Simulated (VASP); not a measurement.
Here is a VASP 6.6.1 calculation.

Contents of INCAR:

```
ALGO = Normal ; EDIFF = 1E-7
ENCUT = 520 ; GGA = PS
ISIF = 2 ; ISMEAR = 0
LASPH = T ; LCHARG = F
LREAL = F ; LWAVE = F
NBANDS = 33 ; NELM = 80
PREC = Accurate ; SIGMA = 0.02
```

File KPOINTS:

```
k-points
0
Gamma
  6 6 6
```

POSCAR

```
ZrO2
1.0
    2.5320487534      2.5320487534      0.0000000000
   -2.5320487534      2.5320487534      0.0000000000
    0.2148514613      0.2148514613      5.0640975068
Zr O
2 4
Direct
    0.0000000000      0.0000000000      0.0000000000
    0.5000000000      0.5000000000      0.5000000000
   -0.0064544582      0.5000000000      0.7507437313
    0.5064544582      0.0000000000      0.7492562687
    0.4935455418      0.0000000000      0.2507437313
    0.0064544582      0.5000000000      0.2492562687
```

Potentials or basis: VASP PAW PBE potentials, release 64 (Zr_sv, O).

Command:

```sh
$ cat potpaw_PBE.64/Zr_sv/POTCAR potpaw_PBE.64/O/POTCAR > POTCAR
$ mpirun -np 1 vasp_std > vasp.out
```

Task: What does it give for the largest force?

Result: 0.006 eV/Å.

Task: Predict the band gap on the k mesh.

Result: 3.32 eV.

Task: Estimate the pressure.

Result: 0.7 GPa.

Forces in eV/Å, atoms in the order of the input:
```
Zr   0.000  0.000  0.000
Zr   0.000  0.000  0.000
O   -0.003 -0.003  0.004
O    0.003  0.003 -0.004
O   -0.003 -0.003  0.004
O    0.003  0.003 -0.004
```

Caveat: the PAW data sets were made with another functional, which shifts forces and pressure a little. A k mesh can miss the band edges.

Timing: the PBEsol single point behind this (6 atoms in its input) took 4.8 min of wall time on one MPI rank of Intel Xeon 8259CL. The host was shared, so the time is rough.
